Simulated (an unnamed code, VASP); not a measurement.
# BaTiO3 in VASP and in the unnamed code

INCAR

```
SYSTEM = BaTiO3
PREC     = Accurate       ! precision mode
ENCUT    = 520            ! plane-wave cutoff, eV
EDIFF    = 1E-7           ! SCF threshold, eV
ISMEAR   = -1             ! smearing method
SIGMA    = 0.05           ! smearing width, eV
LREAL    = .FALSE.        ! projectors in reciprocal space
LASPH    = .TRUE.         ! aspherical terms in the spheres
NELM     = 100            ! most SCF steps
ALGO     = Normal         ! electronic algorithm
ISIF     = 2              ! what is computed and relaxed
LWAVE    = .FALSE.        ! write WAVECAR
LCHARG   = .TRUE.         ! write CHGCAR
GGA      = PS             ! functional
LELF     = .TRUE.         ! ELF
LVHAR    = .TRUE.       
NBANDS   = 28             ! bands
```

Contents of KPOINTS:

```
Automatic mesh
0
G
  8 8 8
  0 0 0
```

File POSCAR:

```
BaTiO3
1.0
    3.9841000000      0.0000000000      0.0000000000
    0.0000000000      2.8370500000      2.9027160000
    0.0000000000     -2.8370500000      2.9027160000
Ba Ti O
1 1 3
Direct
    0.0000000000      0.0000000000      0.0000000000
    0.5000000000      0.5079000000      0.5079000000
    0.0000000000      0.4921000000      0.4921000000
    0.5000000000      0.5025100000      0.9937100000
    0.5000000000      0.9937100000      0.5025100000
```

Input for the unnamed code:

```yaml
crystal:
  lattice:
    - [3.9841, 0.0, 0.0]
    - [0.0, 2.83705, 2.902716]
    - [0.0, -2.83705, 2.902716]
  atoms:
    - { symbol: Ba, position: [0.0, 0.0, 0.0] }
    - { symbol: Ti, position: [0.5, 0.5079, 0.5079] }
    - { symbol: O, position: [0.0, 0.4921, 0.4921] }
    - { symbol: O, position: [0.5, 0.50251, 0.99371] }
    - { symbol: O, position: [0.5, 0.99371, 0.50251] }
kpoints:
  mp_grid: { grid: [8, 8, 8] }
  band_path:
    path:
      - [0.0, 0.0, 0.0]
      - [0.0, 0.5, 0.5]
      - [0.0, 0.511183189, 0.488816811]
      - [0.0, 0.488816811, -0.488816811]
      - [0.0, 0.0, 0.0]
      - [0.5, 0.0, 0.0]
      - [0.5, 0.488816811, -0.488816811]
      - [0.5, 0.511183189, 0.488816811]
      - [0.5, 0.5, 0.5]
    npoints: 5
scf:
  occupations: { method: fermi_dirac, width: 0.05 }
hamiltonian:
  xc: pbesol
  pseudopotentials: { kind: all_electron, lapw: { basis_error: 0.001 } }
output:
  forces: true
  stress: true
  eigenvalues: true
```

Change from the starting cell: zz strain of +2 %.

Alike in both runs: task single point; functional PBEsol; k mesh 8 × 8 × 8; occupations fermi-dirac, width 0.05 eV; no spin polarisation.

|  | VASP | unnamed code |
| --- | --- | --- |
| version | VASP 6.6.1 | unnamed code |
| potentials or method | VASP PAW PBE potentials, release 64 (Ba_sv, Ti_sv, O), cutoff 520 eV | all-electron LAPW, scalar-relativistic |

VASP gave:

* pressure (GPa): -5.6
* traceless stress, the component that is largest in VASP (GPa): -3.52
* rms of the force components (eV/Å): 0.130

Estimate the unnamed code's values.

pressure (GPa): -7.3; traceless stress, the component that is largest in VASP (GPa): -3.43; rms of the force components (eV/Å): 0.135.

VASP's potentials were made for PBE, not for PBEsol. Atom by atom the forces differ by 0.007 eV/Å (rms over components). The unnamed code ran all-electron here, and VASP with PAW potentials.

Neither program's run includes spin-orbit coupling.

Time and hardware:

|  | VASP | unnamed code |
| --- | --- | --- |
| wall time | not given | 93 s |
| run on | 1 core | 2 threads |
| processor | Intel Xeon Platinum 8259CL (Skylake/Cascade Lake) | Intel Xeon 6975P-C (Granite Rapids) |
| launch command | `mpirun -np 1 vasp_std > vasp.out` | `dft run input.yaml --threads 2 --pin off --max-ram 8192MiB --backend cpu --events-out ev --progress --plain --runs-dir out` |

Each time is that of a single run on a host shared with other jobs, which can slow it. A run may also have computed things that aren't shown. The unnamed code was a development build.
